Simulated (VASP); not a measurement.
Runs of VASP 6.6.1 on Fe. The structure is that of space group Fm-3m (No. 225), or close to it. The cells are those of the table. 

```tsv
task	cell	k mesh	cutoff (eV)	gap on the mesh (eV)	pressure (GPa)
single point	a = 2.386 Å, angles 60.0°, 1 atom	18 × 18 × 18	520	none	-0.2
single point	a = 2.448 Å, angles 60.0°, 1 atom	18 × 18 × 18	520	none	(a)
single point	a = 2.386 Å, angles 60.0°, 1 atom	26 × 26 × 26	520	none	-0.2
single point	a = 2.287 Å, angles 60.0°, 1 atom	18 × 18 × 18	520	none	(b)
relaxation of cell and atoms	relaxed from a = 2.554 Å, angles 60.0°, 1 atom	15 × 15 × 15	600	none	0.0
single point	a = 2.321 Å, angles 60.0°, 1 atom	18 × 18 × 18	520	none	34.2
single point	a = 2.478 Å, angles 60.0°, 1 atom	18 × 18 × 18	520	none	-29.8
single point	a = 2.386 Å, angles 60.0°, 1 atom	15 × 15 × 15	520	none	-0.3
```

Alike in all rows: level LDA; potentials or basis VASP PAW LDA potentials, release 64 (Fe); no spin polarisation; smearing fermi-dirac 0.1 eV.

Question: Estimate the missing entries.

Answer: (a) -22.1; (b) 58.3.

Caveats: the run has no spin polarisation.

A gap of «none» marks levels without a gap at the run's occupations.

Wall-clock times: LDA single point (7 runs), 20 to 74 s each; LDA cell relaxation, 72 s. They ran on one MPI rank of AMD EPYC 7R13. Launch command: `mpirun -np 1 vasp_std > vasp.out`. The times give a sense of scale, and aren't a controlled comparison. The hosts were shared with other jobs, which can slow a run.
